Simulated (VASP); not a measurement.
# EuO (Fm-3m) in VASP: single point with PBEsol

Aim: the single point of EuO with PBEsol.

Everything below comes from runs of VASP 6.6.1. Logs are shortened: lines on timing, memory, paths and dates and some standing lists are left out, and cuts for length are marked.

### Step 1. The cell of the first run

Symmetry: Fm-3m, No. 225, cubic system. Conventional cell: a = 5.144 Å, b = 5.144 Å, c = 5.144 Å, α = 90.00°, β = 90.00°, γ = 90.00°. Eu (site symmetry m-3m) has 6 O at 2.57 Å within 3.4 Å. Within 3.4 Å of O (site symmetry m-3m) lie 6 Eu at 2.57 Å.

### Step 2. Single point, PBEsol, collinear spin, ferromagnetic start

INCAR reads:

```
PREC     = Accurate       # precision mode
ENCUT    = 600            # plane-wave cutoff, eV
EDIFF    = 1E-6           # SCF threshold, eV
ISMEAR   = 1              # smearing method
SIGMA    = 0.05           # smearing width, eV
LREAL    = False          # projectors in reciprocal space
LASPH    = True           # aspherical terms in the spheres
NELM     = 200            # most SCF steps
ALGO     = Normal         # electronic algorithm
ISIF     = 2              # what is computed and relaxed
LWAVE    = False          # write WAVECAR
LCHARG   = False          # write CHGCAR
ISPIN    = 2              # spin polarisation
MAGMOM   = 7 0            # initial moments
LORBIT   = 11             # projections on sites
LMAXMIX  = 6              # l up to which the mixer works
GGA      = PS             # functional
NBANDS   = 22             # bands
GGA_COMPAT= False
```

KPOINTS reads:

```
regular mesh
0
Gamma
  7 7 7
```

POSCAR reads:

```
EuO
1.0
    0.0000000000      2.5719500000      2.5719500000
    2.5719500000      0.0000000000      2.5719500000
    2.5719500000      2.5719500000      0.0000000000
Eu O
1 1
Direct
    0.0000000000      0.0000000000      0.0000000000
    0.5000000000      0.5000000000      0.5000000000
```

Potentials or basis: VASP PAW PBE potentials, release 64 (Eu, O).

Started as:

```console
> cat potpaw_PBE.64/Eu/POTCAR potpaw_PBE.64/O/POTCAR > POTCAR
> mpirun -np 1 vasp_std > vasp.out
```

OUTCAR:

```text
PREC = Accurate
   ENCUT = 600
   EDIFF = 1E-6
   ISMEAR = 1
   LREAL = False
   LASPH = True
   NELM = 200
   ISIF = 2
   ISPIN = 2
   LORBIT = 11
   GGA = PS

 ion  position               nearest neighbor table
   1  0.000  0.000  0.000-   2 2.57   2 2.57   2 2.57   2 2.57   2 2.57   2 2.57
   2  0.500  0.500  0.500-   1 2.57   1 2.57   1 2.57   1 2.57   1 2.57   1 2.57

  LATTYP: Found a face centered cubic cell.
 ALAT       =     5.1439000000

  Lattice vectors:

 A1 = (   0.0000000000,   2.5719500000,   2.5719500000)
 A2 = (   2.5719500000,   0.0000000000,   2.5719500000)
 A3 = (   2.5719500000,   2.5719500000,   0.0000000000)

Analysis of symmetry for initial positions (statically):
=====================================================================
 Subroutine PRICEL returns:
 Original cell was already a primitive cell.

 Routine SETGRP: Setting up the symmetry group for a
 face centered cubic supercell.

 Subroutine GETGRP returns: Found 48 space group operations
 (whereof 48 operations were pure point group operations)
 out of a pool of 48 trial point group operations.

The static configuration has the point symmetry O_h .

Analysis of symmetry for dynamics (positions and initial velocities):
=====================================================================
 Subroutine PRICEL returns:
 Original cell was already a primitive cell.

 Routine SETGRP: Setting up the symmetry group for a
 face centered cubic supercell.

 Subroutine GETGRP returns: Found 48 space group operations
 (whereof 48 operations were pure point group operations)
 out of a pool of 48 trial point group operations.

The dynamic configuration has the point symmetry O_h .

Analysis of structural, dynamic, and magnetic symmetry:
=====================================================================
 Subroutine PRICEL returns:
 Original cell was already a primitive cell.

 Routine SETGRP: Setting up the symmetry group for a
 face centered cubic supercell.

 Subroutine GETGRP returns: Found 48 space group operations
 (whereof 48 operations were pure point group operations)
 out of a pool of 48 trial point group operations.

The overall configuration has the point symmetry O_h .

 Subroutine INISYM returns: Found 48 space group operations
 (whereof 48 operations are pure point group operations),
 and found     1 'primitive' translations

----------------------------------------------------------------------------------------
[... 111 lines left out ...]
  Thomas-Fermi vector in A             =   2.555895
   LORBIT       =     11    0 simple, 1 ext, 2 COOP (PROOUT), +10 PAW based schemes
   GGA     = PS    functional components
   LHFCALC =     F    Hartree Fock is set to
   AEXX    =    0.0000 exact exchange contribution
   IVDW    =     0    specifies the selected vdW correction
   LEPSILON=     F    determine dielectric tensor
   LRPA    =     F    only Hartree local field effects (RPA)
 spin polarized calculation
 Methfessel and Paxton  Order N= 1 SIGMA  =   0.05
  energy-cutoff  :      600.00
  volume of cell :       34.03
 maximum number of plane-waves:      1154
 NGX is ok and might be reduce to    30
   NGX = 15   NGY = 15   NGZ = 15

 number of electron      22.9999999 magnetization       6.9650211

 Free energy of the ion-electron system (eV)
  ---------------------------------------------------
  ext. energy  EPLUGINS =         0.00000000
  ---------------------------------------------------
  free energy    TOTEN  =       -22.68032484 eV

  energy without entropy =      -22.68029920  energy(sigma->0) =      -22.68031630

 E-fermi :   4.5079     XC(G=0): -11.1073

 val. band max:        4.4859828629   @ k =   0.2857   0.2857   0.0000
 cond. band min:       4.5137407712   @ k =   0.1429   0.1429   0.0000
 fundamental gap:      0.0277579082
 Fermi energy:         4.5078892558

 spin component 1

 k-point     1 :       0.0000    0.0000    0.0000
  band No.  band energies     occupation
      1     -36.9703      1.00000
      2     -15.3645      1.00000
      3     -15.3645      1.00000
      4     -15.3645      1.00000
      5     -14.1194      1.00000
      6       0.6470      1.00000
[... 489 lines left out ...]
     21      13.0185      0.00000
     22      15.1268      0.00000
 Fermi energy:         4.5078892558

 spin component 2

 k-point     1 :       0.0000    0.0000    0.0000
  band No.  band energies     occupation
      1     -33.9462      1.00000
      2     -14.1988      1.00000
      3     -13.0632      1.00000
      4     -13.0632      1.00000
      5     -13.0632      1.00000
      6       0.7212      1.00000
[... 489 lines left out ...]
     21      14.2213      0.00000
     22      16.5689      0.00000

------------------------ aborting loop because EDIFF is reached ----------------------------------------

  FORCE on cell =-STRESS in cart. coord.  units (eV):
  Direction    XX          YY          ZZ          XY          YZ          ZX
  --------------------------------------------------------------------------------------
  -------------------------------------------------------------------------------------
  Total       -2.0128583     -2.0128583     -2.0128583     -0.0000000     -0.0000000      0.0000000
  in kB      -94.7777125    -94.7777125    -94.7777125     -0.0000000     -0.0000000      0.0000000
  external PRESSURE =     -94.7777125 kB  Pullay stress =       0.0000000 kB

 VOLUME and BASIS-vectors are now :
 -----------------------------------------------------------------------------
  energy-cutoff  :      600.00
  volume of cell :       34.03
      direct lattice vectors                 reciprocal lattice vectors
     0.000000000  2.571950000  2.571950000    -0.194405023  0.194405023  0.194405023
     2.571950000  0.000000000  2.571950000     0.194405023 -0.194405023  0.194405023
     2.571950000  2.571950000  0.000000000     0.194405023  0.194405023 -0.194405023

 POSITION                                       TOTAL-FORCE (eV/Angst)
 -----------------------------------------------------------------------------------
      0.00000      0.00000      0.00000        -0.000000     -0.000000      0.000000
      2.57195      2.57195      2.57195         0.000000      0.000000     -0.000000
 -----------------------------------------------------------------------------------
    total drift:                                0.000000      0.000000      0.000000

  FREE ENERGIE OF THE ION-ELECTRON SYSTEM (eV)
  ---------------------------------------------------
  free  energy   TOTEN  =       -22.6803248436 eV

  energy  without entropy=      -22.6802991984  energy(sigma->0) =      -22.68031630

 total charge

# of ion       s       p       d       f       tot
--------------------------------------------------
    1        2.027   5.730   0.396   6.603  14.756
    2        1.546   3.370   0.000   0.000   4.916
--------------------------------------------------
tot          3.573   9.101   0.396   6.603  19.672

 magnetization (x)

# of ion       s       p       d       f       tot
--------------------------------------------------
    1       -0.009  -0.094   0.143   6.552   6.592
    2       -0.004  -0.096   0.000   0.000  -0.100
--------------------------------------------------
tot         -0.014  -0.190   0.143   6.552   6.491
```

Wall time 1.8 min (1 thread of Intel Xeon Platinum 8175M at 2.50GHz (Skylake/Cascade Lake), shared host); peak memory 0.21 GiB.

What came out:

* Free energy: -22.6803 eV
* Pressure: -9.5 GPa
* Band gap on the k mesh: zero (filled and empty bands overlap)
* Net moment: 6.97 μB per cell
* Site moments: Eu +6.59; O -0.10 μB
* Valence electrons inside the program's atomic spheres: Eu 14.76; O 4.92

Caveat: the PAW data sets were made with another functional, which shifts forces and pressure a little; spin-orbit coupling is left out, which moves the levels of the heavy elements; a cell with one magnetic atom can't hold antiferromagnetic order, which such compounds often take; without U or exact exchange the f levels are misplaced, which can close gaps and shift moments and volumes. The state reached can hang on the start; a lower one may exist.
